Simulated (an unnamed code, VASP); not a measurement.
## Ti2Si3: VASP beside the unnamed code

```
Ti Si
1.0
     3.49362    0.00000    0.00000
     0.00000    3.49362    0.00000
     0.00000    0.00000    7.18585
Ti Si
2 3
Direct
  0.00000 0.00000 0.29253
  0.00000 0.00000 0.70747
  0.50000 0.00000 0.50000
  0.00000 0.50000 0.50000
  0.00000 0.00000 0.50000
```

Alike in both runs: task relaxation of cell and atoms; functional PBE; k mesh 6 × 6 × 4; occupations gaussian, width 0.1 eV; no spin polarisation.

```csv
,VASP,unnamed code
version,VASP 6.6.1,unnamed code
potentials or method,"VASP PAW PBE potentials, release 64 (Ti_sv, Si), cutoff 600 eV","scalar-relativistic, plane waves, PAW"
valence electrons in the cell,36,36
```

```tsv
	VASP	unnamed code	unnamed code less VASP
gap on the k mesh at the Fermi level, each at its own relaxed structure (eV)	none	none	-
relaxed volume (Å³/atom)	27.68	27.78	+0.095
relaxed length of the cell vector where the two differ most in proportion (Å)	6.769	6.743	-0.0266
```

A gap of «none» marks a metal or a gap that the smearing closes.

Noted on VASP's run: the volume moved by over 15 %.

How long it took:

|  | VASP | unnamed code |
| --- | --- | --- |
| wall time | not given | 211 s |
| run on | 1 core | 1 thread |
| processor | AMD EPYC 9R45 (Zen 5) | Intel Xeon at 2.5 GHz (Skylake/Cascade Lake) |
| launch command | `mpirun -np 1 vasp_std > vasp.out` | `dft run input.yaml --threads 1 --pin off --max-ram 2560MiB --backend cpu --events-out ev --progress --plain --runs-dir out` |

Each run was timed once on a shared host, so it is rough. The unnamed code's time covers its whole relaxation, of 18 steps. The unnamed code was a development build. These times show the scale of the cost.
